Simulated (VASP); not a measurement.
# Ge (Fd-3m) in VASP: settings compared, part 2 of 2

VASP 6.6.1. Earlier steps stand in the parts before.

### 3 Single point, PBEsol+D4

This run uses another cell than the first one, of 23.54 Å³/atom, 1.020 times its volume.

INCAR

```
SYSTEM = Ge
PREC = Accurate
ENCUT = 520
EDIFF = 1E-7
ISMEAR = -1
SIGMA = 0.05
LREAL = .FALSE.
LASPH = .TRUE.
NELM = 60
ALGO = Normal
ISIF = 2
LWAVE = .FALSE.
LCHARG = .TRUE.
GGA = PS
IVDW = 13
LELF = .TRUE.
LVHAR = .TRUE.
NBANDS = 21
```

KPOINTS

```
Automatic mesh
0
G
  8 8 8
  0 0 0
```

POSCAR

```
Ge
1.0
    0.0000000000      2.8661367691      2.8661367691
    2.8661367691      0.0000000000      2.8661367691
    2.8661367691      2.8661367691      0.0000000000
Ge
2
Direct
    0.7500000000      0.7500000000      0.7500000000
    0.5000000000      0.5000000000      0.5000000000
```

Potentials or basis: VASP PAW PBE potentials, release 64 (Ge_d).

Started as:

```console
$ cat potpaw_PBE.64/Ge_d/POTCAR > POTCAR
$ mpirun -np 1 vasp_std > vasp.out
```

Wall time 23 s (1 thread of AMD EPYC 7R13 (Zen 3), shared host); peak memory 0.14 GiB.

The run converged. Its results:

- Free energy: -10.2154 eV
- Pressure: -3.0 GPa
- Band gap on the k mesh: zero (filled and empty bands touch)
- Dispersion energy per atom: -0.180 eV

Levels at points of the mesh, in eV from the Fermi level:
```
           k point  band 11  band 12  band 13  band 14  band 15  band 16  band 17  band 18
(0.00, 0.00, 0.00)   -12.46    -0.31     0.05     0.05     0.05     2.56     2.56     2.56
(0.50, 0.00, 0.00)   -10.45    -7.40    -1.30    -1.30     0.05     3.74     3.74     6.99
(0.50, 0.50, 0.00)    -8.71    -8.71    -2.91    -2.91     0.76     0.76     9.22     9.22
```

Caveat: the PAW data sets were made with another functional, which shifts forces and pressure a little; pairwise dispersion overbinds metals, which lowers pressure and volume.

### 4 Single point, PBE

This run uses another cell than the first one, of 22.64 Å³/atom, 0.980 times its volume.

INCAR

```
PREC = Accurate ; ENCUT = 520
EDIFF = 1E-7 ; ISMEAR = -1
SIGMA = 0.02 ; LREAL = False
LASPH = True ; NELM = 60
ALGO = Normal ; ISIF = 2
LWAVE = False ; LCHARG = True
GGA = PE ; LELF = True
LVHAR = True ; NBANDS = 21
```

KPOINTS

```
Automatic mesh
0
Gamma
  3 3 3
```

POSCAR

```
Ge
1.0
    0.0000000000      2.8289100000      2.8289100000
    2.8289100000      0.0000000000      2.8289100000
    2.8289100000      2.8289100000      0.0000000000
Ge
2
Direct
    0.7500000000      0.7500000000      0.7500000000
    0.5000000000      0.5000000000      0.5000000000
```

Started as:

```console
$ cat potpaw_PBE.64/Ge_d/POTCAR > POTCAR
$ mpirun -np 1 vasp_std > vasp.out
```

It took 11 s on 1 thread of Intel Xeon 8259CL, shared host; peak memory 0.16 GiB.

It converged, with:

```yaml
Free_energy: -8.2386 eV
Pressure: 5.3 GPa
Band_gap_on_the_k_mesh: 0.05 eV, direct
```

Levels at points of the mesh, in eV from the valence-band top:
```
           k point  band 11  band 12  band 13  band 14  band 15  band 16  band 17  band 18
(0.00, 0.00, 0.00)   -12.78     0.00     0.00     0.00     0.05     2.51     2.51     2.51
```

Caveat: the k points lie up to 0.64 Å⁻¹ apart.

### 5 Single point, PBE

This run uses another cell than the first one, of 22.64 Å³/atom, 0.980 times its volume.

INCAR

```
SYSTEM = Ge
PREC = Accurate
ENCUT = 520
EDIFF = 1E-7
ISMEAR = -1
SIGMA = 0.04
LREAL = .FALSE.
LASPH = .TRUE.
NELM = 100
ALGO = Normal
ISIF = 2
LWAVE = .FALSE.
LCHARG = .FALSE.
GGA = PE
NBANDS = 21
```

KPOINTS

```
Automatic mesh
0
G
  6 6 6
  0 0 0
```

POSCAR is that of step 4.

Started as:

```console
$ cat potpaw_PBE.64/Ge_d/POTCAR > POTCAR
$ mpirun -np 1 vasp_std > vasp.out
```

It took 22 s on 1 thread of Intel Xeon 8259CL, shared host; peak memory 0.16 GiB.

It converged, with:

| Quantity | Value |
| --- | --- |
| Free energy | -8.9654 eV |
| Pressure | 3.6 GPa |

Levels at points of the mesh, in eV from the Fermi level:
| k point | band 10 | band 11 | band 12 | band 13 | band 14 | band 15 | band 16 | band 17 | band 18 | band 19 |
| --- | --- | --- | --- | --- | --- | --- | --- | --- | --- | --- |
| (0.00, 0.00, 0.00) | -24.60 | -12.82 | -0.05 | -0.05 | -0.05 | -0.01 | 2.50 | 2.50 | 2.50 | 6.38 |
| (0.50, 0.00, 0.00) | -24.57 | -10.73 | -7.64 | -1.45 | -1.45 | 0.14 | 3.70 | 3.70 | 7.09 | 10.53 |
| (0.50, 0.50, 0.00) | -24.56 | -8.93 | -8.93 | -3.12 | -3.12 | 0.70 | 0.70 | 9.47 | 9.47 | 11.56 |

### 6 Single point, PBE

This run uses another cell than the first one, of 22.64 Å³/atom, 0.980 times its volume.

INCAR

```
PREC = Accurate ; ENCUT = 520
EDIFF = 1E-6 ; ISMEAR = -1
SIGMA = 0.03 ; LREAL = F
LASPH = T ; NELM = 80
ALGO = Normal ; ISIF = 2
LWAVE = F ; LCHARG = T
GGA = PE ; LELF = T
LVHAR = T ; NBANDS = 21
```

KPOINTS

```
regular mesh
0
Gamma
  4 4 4
```

POSCAR is that of step 5.

Potentials or basis: VASP PAW PBE potentials, release 64 (Ge_d).

Started as:

```console
$ cat potpaw_PBE.64/Ge_d/POTCAR > POTCAR
$ mpirun -np 1 vasp_std > vasp.out
```

OUTCAR:

```text
PREC = Accurate
   ENCUT = 520
   EDIFF = 1E-6
   ISMEAR = -1
   LREAL = F
   LASPH = T
   NELM = 80
   ISIF = 2
   GGA = PE

 ion  position               nearest neighbor table
   1  0.750  0.750  0.750-   2 2.45   2 2.45   2 2.45   2 2.45
   2  0.500  0.500  0.500-   1 2.45   1 2.45   1 2.45   1 2.45

  LATTYP: Found a face centered cubic cell.
 ALAT       =     5.6578200000

  Lattice vectors:

[... 359 lines left out ...]
     20      16.0776      0.00000
     21      18.0158      0.00000

------------------------ aborting loop because EDIFF is reached ----------------------------------------

  FORCE on cell =-STRESS in cart. coord.  units (eV):
  Direction    XX          YY          ZZ          XY          YZ          ZX
  --------------------------------------------------------------------------------------
  -------------------------------------------------------------------------------------
  Total        1.1604392      1.1604392      1.1604392      0.0000000      0.0000000      0.0000000
  in kB       41.0625199     41.0625199     41.0625199      0.0000000      0.0000000      0.0000000
  external PRESSURE =      41.0625199 kB  Pullay stress =       0.0000000 kB

 VOLUME and BASIS-vectors are now :
 -----------------------------------------------------------------------------
  energy-cutoff  :      520.00
  volume of cell :       45.28
      direct lattice vectors                 reciprocal lattice vectors
     0.000000000  2.828910000  2.828910000    -0.176746521  0.176746521  0.176746521
     2.828910000  0.000000000  2.828910000     0.176746521 -0.176746521  0.176746521
     2.828910000  2.828910000  0.000000000     0.176746521  0.176746521 -0.176746521

 POSITION                                       TOTAL-FORCE (eV/Angst)
 -----------------------------------------------------------------------------------
      4.24336      4.24336      4.24336         0.000000      0.000000      0.000000
      2.82891      2.82891      2.82891         0.000000     -0.000000     -0.000000
 -----------------------------------------------------------------------------------
    total drift:                                0.000000     -0.000000     -0.000000

  FREE ENERGIE OF THE ION-ELECTRON SYSTEM (eV)
  ---------------------------------------------------
  free  energy   TOTEN  =        -8.7500601525 eV

  energy  without entropy=       -8.7478390832  energy(sigma->0) =       -8.74894962
```

It took 31 s on 1 thread of Intel Xeon 6975P-C, shared host; peak memory 0.15 GiB.

Results:

```
Free energy : -8.7501 eV
Pressure    : 4.1 GPa
```

Levels at points of the mesh, in eV from the Fermi level:
```
           k point  band 11  band 12  band 13  band 14  band 15  band 16  band 17  band 18
(0.00, 0.00, 0.00)   -12.82    -0.04    -0.04    -0.04     0.00     2.49     2.49     2.49
(0.50, 0.00, 0.00)   -10.73    -7.64    -1.45    -1.45     0.14     3.69     3.69     7.09
(0.50, 0.50, 0.00)    -8.93    -8.93    -3.13    -3.13     0.70     0.70     9.47     9.47
```

Caveat: the k points lie up to 0.48 Å⁻¹ apart.

### 7 Summary

| level | cell | k mesh | smearing | gap on the mesh (eV) | pressure (GPa) |
| --- | --- | --- | --- | --- | --- |
| SVWN5 | a = 4.027 Å, angles 60.0°, 2 atoms | 8 × 8 × 8 | fermi-dirac 0.05 eV | none | -2.5 |
| PBEsol+D4 | a = 4.053 Å, angles 60.0°, 2 atoms | 8 × 8 × 8 | fermi-dirac 0.05 eV | none | -3.0 |
| PBE | a = 4.001 Å, angles 60.0°, 2 atoms | 3 × 3 × 3 | fermi-dirac 0.02 eV | 0.05 | 5.3 |
| PBE | a = 4.001 Å, angles 60.0°, 2 atoms | 6 × 6 × 6 | fermi-dirac 0.04 eV | - | 3.6 |
| PBE | a = 4.001 Å, angles 60.0°, 2 atoms | 4 × 4 × 4 | fermi-dirac 0.03 eV | - | 4.1 |

Alike in all rows: task single point; potentials or basis VASP PAW PBE potentials, release 64 (Ge_d); no spin polarisation; cutoff (eV) 520.

Caveats: some runs use coarse meshes; the PAW data sets were made with another functional, which shifts forces and pressure a little (some runs); pairwise dispersion overbinds metals, which lowers pressure and volume (some runs).

Total energies depend on the potentials used, so only differences within one code and one set of settings carry meaning.

### 8 Comparison with measurements

Step 2. Against the measured gap of Ge, 0.807 eV (direct; 300 K; “Electronic and optical properties of SixGe1-x-ySny alloys lattice-matched to Ge”, 2021, arxiv:2109.02782), the calculated 0.00 eV is off by -0.81 eV. 3 values of this kind are on record (0.666 to 0.807 eV); this one was drawn at random among those near their median. Spin-orbit coupling on Ge is left out. The value is that of SVWN5 on a finite k mesh, which can miss the band edges, without temperature or zero-point motion.
